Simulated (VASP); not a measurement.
Write the native input for VASP 6.6.1 that does the following.

```
Task                   : single point
Functional             : LDA
Potentials or basis    : VASP PAW LDA potentials, release 64 (Sr_sv, Cd)
Cutoff                 : 500 eV
k mesh                 : 7 × 7 × 7
Occupations            : methfessel-paxton, width 0.1 eV
Spin                   : no spin polarisation
Dipole correction      : no
Further INCAR settings : ALGO = Normal; EDIFF = 1e-06; NBANDS = 18
```

The structure of SrCd lies in POSCAR:

```
SrCd
1.0
    0.0000000000      3.2788496446      3.2788496446
    3.2788496446      0.0000000000      3.2788496446
    3.2788496446      3.2788496446      0.0000000000
Sr Cd
1 1
Direct
    0.0000000000      0.0000000000      0.0000000000
    0.5000000000      0.5000000000      0.5000000000
```

The input as run:

INCAR

```
PREC = Accurate
ENCUT = 500
EDIFF = 1E-6
ISMEAR = 1
SIGMA = 0.1
LREAL = False
LASPH = True
NELM = 120
ALGO = Normal
ISIF = 2
LWAVE = False
LCHARG = False
NBANDS = 18
GGA_COMPAT = False
```

KPOINTS

```
Automatic mesh
0
Gamma
  7 7 7
```

Potentials or basis: VASP PAW LDA potentials, release 64 (Sr_sv, Cd).

Launch:

```sh
$ cat potpaw_LDA.64/Sr_sv/POTCAR potpaw_LDA.64/Cd/POTCAR > POTCAR
$ mpirun -np 1 vasp_std > vasp.out
```

It gave:

| Item | Value |
| --- | --- |
| Pressure | 0.1 GPa |
| Band gap on the k mesh | zero (bands 11 and 12 overlap by 2.86 eV) |

It took 20 s on 1 thread of Intel(R) Xeon(R) Processor (Emerald Rapids), on a shared host, peak memory 0.18 GiB.
